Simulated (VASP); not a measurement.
# MgS3 (P3m1) in VASP: single point with PBE

Aim: the single point of MgS3 with PBE.

Everything below comes from runs of VASP 6.6.1. Logs are shortened: lines on timing, memory, paths and dates and some standing lists are left out, and cuts for length are marked.

## 1. The cell of the first run

Symmetry: P3m1, No. 156, trigonal system. The conventional cell has a = 4.507 Å, b = 4.507 Å, c = 5.238 Å, α = 90.00°, β = 90.00°, γ = 120.00°. Within 2.6 Å of Mg (site symmetry 3m) lie 1 S at 1.93 Å. Within 2.9 Å of S (site symmetry 3m) lie 4 S at 2.18 to 2.72 Å and 3 Mg at 2.83 Å. Within 2.6 Å of S (site symmetry 3m) lie 1 Mg at 1.93 Å. Within 3.1 Å of S (site symmetry 3m) lie 5 S at 2.18 to 3.06 Å.

The cell was built from a structure type or drawn by symmetry, and may not be a known phase.

## 2. Single point, PBE

INCAR

```
SYSTEM = MgS3
ALGO     = Normal         ! electronic algorithm
EDIFF    = 1E-6           ! SCF threshold, eV
ENCUT    = 600            ! plane-wave cutoff, eV
GGA      = PE             ! functional
GGA_COMPAT= .False.      
ISIF     = 2              ! what is computed and relaxed
ISMEAR   = 0              ! smearing method
LASPH    = .True.         ! aspherical terms in the spheres
LCHARG   = .True.         ! write CHGCAR
LELF     = .True.         ! ELF
LREAL    = .False.        ! projectors in reciprocal space
LVHAR    = .True.       
LWAVE    = .False.        ! write WAVECAR
NBANDS   = 18             ! bands
NELM     = 120            ! most SCF steps
PREC     = Accurate       ! precision mode
SIGMA    = 0.1            ! smearing width, eV
```

KPOINTS

```
k-points
0
Gamma
  6 6 4
  0 0 0
```

POSCAR

```
MgS3
1.0
    4.5071052800      0.0000000000      0.0000000000
   -2.2535526400      3.9032676700      0.0000000000
    0.0000000000      0.0000000000      5.2376581200
Mg S
1 3
Direct
    0.6666666700      0.3333333300      0.5192001100
    0.3333333300      0.6666666700      0.3056539500
    0.6666666700      0.3333333300      0.1513822900
    0.3333333300      0.6666666700      0.8901476500
```

Potentials or basis: VASP PAW PBE potentials, release 64 (Mg, S).

The run is started by

```sh
> cat potpaw_PBE.64/Mg/POTCAR potpaw_PBE.64/S/POTCAR > POTCAR
> mpirun -np 1 vasp_std > vasp.out
```

OUTCAR:

```text
SYSTEM = MgS3
   EDIFF = 1E-6
   ENCUT = 600
   GGA = PE
   ISIF = 2
   ISMEAR = 0
   LASPH = .True.
   LREAL = .False.
   NELM = 120
   PREC = Accurate

 ion  position               nearest neighbor table
   1  0.667  0.333  0.519-   3 1.93   2 2.83   2 2.83   2 2.83
   2  0.333  0.667  0.306-   4 2.18   3 2.72   3 2.72   3 2.72   1 2.83   1 2.83   1 2.83
   3  0.667  0.333  0.151-   1 1.93   2 2.72   2 2.72   2 2.72
   4  0.333  0.667  0.890-   2 2.18

  LATTYP: Found a hexagonal cell.
 ALAT       =     4.5071052800
 C/A-ratio  =     1.1620891447

  Lattice vectors:

 A1 = (   4.5071052800,   0.0000000000,   0.0000000000)
 A2 = (  -2.2535526400,   3.9032676700,   0.0000000000)
 A3 = (   0.0000000000,   0.0000000000,   5.2376581200)

Analysis of symmetry for initial positions (statically):
=====================================================================
 Subroutine PRICEL returns:
 Original cell was already a primitive cell.

 Routine SETGRP: Setting up the symmetry group for a
 hexagonal supercell.

 Subroutine GETGRP returns: Found  6 space group operations
 (whereof  6 operations were pure point group operations)
 out of a pool of 24 trial point group operations.

The static configuration has the point symmetry C_3v.

Analysis of symmetry for dynamics (positions and initial velocities):
=====================================================================
 Subroutine PRICEL returns:
 Original cell was already a primitive cell.

 Routine SETGRP: Setting up the symmetry group for a
 hexagonal supercell.

 Subroutine GETGRP returns: Found  6 space group operations
 (whereof  6 operations were pure point group operations)
 out of a pool of 24 trial point group operations.

The dynamic configuration has the point symmetry C_3v.

 Subroutine INISYM returns: Found  6 space group operations
 (whereof  6 operations are pure point group operations),
 and found     1 'primitive' translations

----------------------------------------------------------------------------------------

                                     Primitive cell

  volume of cell :      92.1432

  direct lattice vectors                    reciprocal lattice vectors
     4.507105280  0.000000000  0.000000000     0.221871897  0.128097800  0.000000000
[... 85 lines left out ...]
   LSORBIT =      F    spin-orbit coupling
   LASPH  =      T    aspherical Exc in radial PAW
   ENCUT  =  600.0 eV  44.10 Ry    6.64 a.u.   9.00  9.00 10.46*2*pi/ulx,y,z
   NELM   =    120;   NELMIN=  2; NELMDL= -5     # of ELM steps
   EDIFF  = 0.1E-05   stopping-criterion for ELM
   LREAL  =      F    real-space projection
   EDIFFG = 0.1E-04   stopping-criterion for IOM
   NSW    =      0    number of steps for IOM
   IBRION =     -1    ionic relax: 0-MD 1-quasi-New 2-CG
   NFREE  =      0    steps in history (QN), initial steepest desc. (CG)
   ISIF   =      2    stress and relaxation
   ISYM   =      2    0-nonsym 1-usesym 2-fastsym
   POTIM  = 0.5000    time-step for ionic-motion
   TEBEG  =    0.0;   TEEND  =   0.0 temperature during run
   PSTRESS=    0.0 pullay stress
   NELECT =      20.0000    total number of electrons
   NUPDOWN=      -1.0000    fix difference up-down
   EMIN   =  10.00;   EMAX   =-10.00  energy-range for DOS
   EFERMI =   0.00;   METHOD = LEGACY
   ISMEAR =     0;   SIGMA  =   0.10  broadening in eV -4-tet -1-fermi 0-gaus
   EFERMI_NEDOS =   21; number of points for ismear=-14 and -15
   IALGO  =     38    algorithm
   IMIX   =      4    mixing-type and parameters
     AMIX     =   0.40;   BMIX     =  1.00
     AMIX_MAG =   1.60;   BMIX_MAG =  1.00
  volume/ion in A,a.u.               =      23.04       155.45
  Fermi-wavevector in a.u.,A,eV,Ry     =   0.983853  1.859214 13.170000  0.967968
  Thomas-Fermi vector in A             =   2.115043
   LORBIT       =      0    0 simple, 1 ext, 2 COOP (PROOUT), +10 PAW based schemes
   GGA     = PE    functional components
   LHFCALC =     F    Hartree Fock is set to
   AEXX    =    0.0000 exact exchange contribution
   IVDW    =     0    specifies the selected vdW correction
   LEPSILON=     F    determine dielectric tensor
   LRPA    =     F    only Hartree local field effects (RPA)
 non-spin polarized calculation
 Gauss-broadening in eV      SIGMA  =   0.10
  energy-cutoff  :      600.00
  volume of cell :       92.14
 maximum number of plane-waves:      3108
   NGX = 17   NGY = 17   NGZ = 21

 number of electron      20.0000002 magnetization

 Free energy of the ion-electron system (eV)
  ---------------------------------------------------
  ext. energy  EPLUGINS =         0.00000000
  ---------------------------------------------------
  free energy    TOTEN  =       -11.03694144 eV

  energy without entropy =      -11.01512211  energy(sigma->0) =      -11.02603178

 E-fermi :   3.2698     XC(G=0):  -8.6119

 val. band max:        3.2660962177   @ k =  -0.1667   0.5000   0.2500
 cond. band min:       3.2754709112   @ k =   0.3333   0.3333   0.5000
 fundamental gap:      0.0093746935
 Fermi energy:         3.2698369379

 k-point     1 :       0.0000    0.0000    0.0000
  band No.  band energies     occupation
      1     -12.2569      2.00000
      2      -8.3155      2.00000
      3      -7.4422      2.00000
      4      -3.1026      2.00000
      5      -1.5349      2.00000
      6      -1.5349      2.00000
[... 481 lines left out ...]
      5      -1.5586      2.00000
      6      -0.3915      2.00000
[... 10 lines left out ...]
     17       9.9530      0.00000
     18      11.6883      0.00000

------------------------ aborting loop because EDIFF is reached ----------------------------------------

  FORCE on cell =-STRESS in cart. coord.  units (eV):
  Direction    XX          YY          ZZ          XY          YZ          ZX
  --------------------------------------------------------------------------------------
  -------------------------------------------------------------------------------------
  Total        1.2869506      1.2869506     10.8118820     -0.0000000      0.0000000      0.0000000
  in kB       22.3773827     22.3773827    187.9960379     -0.0000000      0.0000000      0.0000000
  external PRESSURE =      77.5836011 kB  Pullay stress =       0.0000000 kB

 VOLUME and BASIS-vectors are now :
 -----------------------------------------------------------------------------
  energy-cutoff  :      600.00
  volume of cell :       92.14
      direct lattice vectors                 reciprocal lattice vectors
     4.507105280  0.000000000  0.000000000     0.221871897  0.128097800  0.000000000
    -2.253552640  3.903267670  0.000000000     0.000000000  0.256195599  0.000000000
     0.000000000  0.000000000  5.237658120     0.000000000  0.000000000  0.190925024

 POSITION                                       TOTAL-FORCE (eV/Angst)
 -----------------------------------------------------------------------------------
      2.25355      1.30109      2.71939        -0.000000     -0.000000      8.353120
     -0.00000      2.60218      1.60091        -0.000000      0.000000      0.312275
      2.25355      1.30109      0.79289        -0.000000      0.000000     -7.677984
     -0.00000      2.60218      4.66229         0.000000     -0.000000     -0.987412
 -----------------------------------------------------------------------------------
    total drift:                                0.000014     -0.000008      0.000355

  FREE ENERGIE OF THE ION-ELECTRON SYSTEM (eV)
  ---------------------------------------------------
  free  energy   TOTEN  =       -11.0369414416 eV

  energy  without entropy=      -11.0151221091  energy(sigma->0) =      -11.02603178
```

OSZICAR:

```text
N       E                     dE             d eps       ncg     rms          rms(c)
DAV:   1     0.106056454324E+03    0.10606E+03   -0.88450E+03   864   0.104E+03
DAV:   2    -0.312125284050E+01   -0.10918E+03   -0.10449E+03  1124   0.170E+02
DAV:   3    -0.118754306137E+02   -0.87542E+01   -0.86690E+01  1086   0.532E+01
DAV:   4    -0.119939712999E+02   -0.11854E+00   -0.11845E+00  1110   0.717E+00
DAV:   5    -0.119963828414E+02   -0.24115E-02   -0.24114E-02  1100   0.101E+00    0.124E+01
DAV:   6    -0.111578887110E+02    0.83849E+00   -0.12669E+00   990   0.630E+00    0.792E+00
DAV:   7    -0.110467524585E+02    0.11114E+00   -0.45524E-01  1110   0.357E+00    0.413E+00
DAV:   8    -0.110391150191E+02    0.76374E-02   -0.73965E-02   990   0.152E+00    0.808E-01
DAV:   9    -0.110369156624E+02    0.21994E-02   -0.88561E-03  1084   0.574E-01    0.352E-01
DAV:  10    -0.110367788923E+02    0.13677E-03   -0.33790E-03   960   0.294E-01    0.145E-01
DAV:  11    -0.110368596108E+02   -0.80719E-04   -0.23250E-04  1032   0.890E-02    0.683E-02
DAV:  12    -0.110369156170E+02   -0.56006E-04   -0.53306E-05   956   0.399E-02    0.241E-02
DAV:  13    -0.110369381237E+02   -0.22507E-04   -0.27993E-05   948   0.284E-02    0.674E-03
DAV:  14    -0.110369406313E+02   -0.25076E-05   -0.27050E-06  1050   0.872E-03    0.412E-03
DAV:  15    -0.110369414416E+02   -0.81032E-06   -0.94636E-07   790   0.460E-03
   1 F= -.11036941E+02 E0= -.11026032E+02  d E =-.218193E-01
```

stdout:

```text
POSCAR found type information on POSCAR MgS
 POSCAR found :  2 types and       4 ions
 scaLAPACK will be used
 LDA part: xc-table for (Slater+PW92), standard interpolation
 POSCAR, INCAR and KPOINTS ok, starting setup
 FFT: planning ... GRIDC
 FFT: planning ... GRID_SOFT
 FFT: planning ... GRID
 WAVECAR not read
 entering main loop
```

Run time: 71 s. Hardware: 1 thread of Intel Xeon 8259CL, shared host; peak memory 0.24 GiB.

What came out:

```yaml
Free_energy: -11.0369 eV
Pressure: 7.8 GPa
Largest_force: 8.353 eV/Å
Band_gap_on_the_k_mesh: zero (bands 10 and 11 overlap by 1.07 eV)
```

Forces on the atoms (eV/Å):
```
Mg   0.000  0.000  8.353
S    0.000  0.000  0.312
S    0.000  0.000 -7.678
S    0.000  0.000 -0.987
```

Caveat: the cell stands under pressure; forces of over 1 eV/Å act on the atoms, so gaps and moduli don't describe the material at rest.
